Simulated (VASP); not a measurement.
Set up this calculation in VASP 6.6.1, as the native input.

```
Task                   : single point
Functional             : r2SCAN
Potentials or basis    : VASP PAW PBE potentials, release 64 (B, N)
Cutoff                 : 660 eV
k mesh                 : 8 × 8 × 5
Occupations            : gaussian, width 0.01 eV
Spin                   : no spin polarisation
Dipole correction      : no
Further INCAR settings : ALGO = Normal; EDIFF = 1e-06; NBANDS = 16
```

The system is BN.

```xyz
4
Lattice="2.5444 0.0000 0.0000 -1.2722 2.2035 0.0000 0.0000 0.0000 4.2130" Properties=species:S:1:pos:R:3 pbc="T T T"
B     1.2722    0.7345    0.0000
B     0.0000    1.4690    2.1065
N     1.2722    0.7345    1.5799
N     0.0000    1.4690    3.6863
```

One way to write it, as run:

POSCAR

```
BN
1.0
    2.5444253111      0.0000000000      0.0000000000
   -1.2722126555      2.2035369534      0.0000000000
    0.0000000000      0.0000000000      4.2129502686
B N
2 2
Direct
    0.6666666667      0.3333333333      0.0000000000
    0.3333333333      0.6666666667      0.5000000000
    0.6666666667      0.3333333333      0.3750000000
    0.3333333333      0.6666666667      0.8750000000
```

INCAR.step1

```
SYSTEM = BN
ALGO = Normal ; EDIFF = 1E-5
ENCUT = 660 ; GGA = PE
GGA_COMPAT = .FALSE. ; ISMEAR = 0
LASPH = .TRUE. ; LCHARG = .FALSE.
LREAL = .FALSE. ; LWAVE = .TRUE.
NBANDS = 16 ; NELM = 120
PREC = Accurate ; SIGMA = 0.01
```

INCAR.step2

```
SYSTEM = BN
ALGO = Normal ; EDIFF = 1E-6
ENCUT = 660 ; GGA_COMPAT = .FALSE.
ISIF = 2 ; ISMEAR = 0
ISTART = 1 ; LASPH = .TRUE.
LCHARG = .TRUE. ; LELF = .TRUE.
LMIXTAU = .TRUE. ; LREAL = .FALSE.
LVHAR = .TRUE. ; LWAVE = .FALSE.
METAGGA = R2SCAN ; NBANDS = 16
NELM = 120 ; PREC = Accurate
SIGMA = 0.01
```

KPOINTS

```
k-points
0
G
  8 8 5
  0 0 0
```

Potentials or basis: VASP PAW PBE potentials, release 64 (B, N).

The run is started by

```bash
$ cat potpaw_PBE.64/B/POTCAR potpaw_PBE.64/N/POTCAR > POTCAR
$ cp INCAR.step1 INCAR
$ mpirun -np 1 vasp_std > vasp.out
$ cp INCAR.step2 INCAR
$ mpirun -np 1 vasp_std > vasp.out
```

Results of the run:

The pressure is 0.6 GPa and the largest force is 0.041 eV/Å. The band gap on the k mesh is 6.07 eV (least direct gap 8.98 eV).

Caveat: the PAW data sets were made with another functional, which shifts forces and pressure a little.

Wall time 90 s on 1 thread of Intel(R) Xeon(R) Processor (Emerald Rapids) (shared host), peak memory 0.15 GiB.
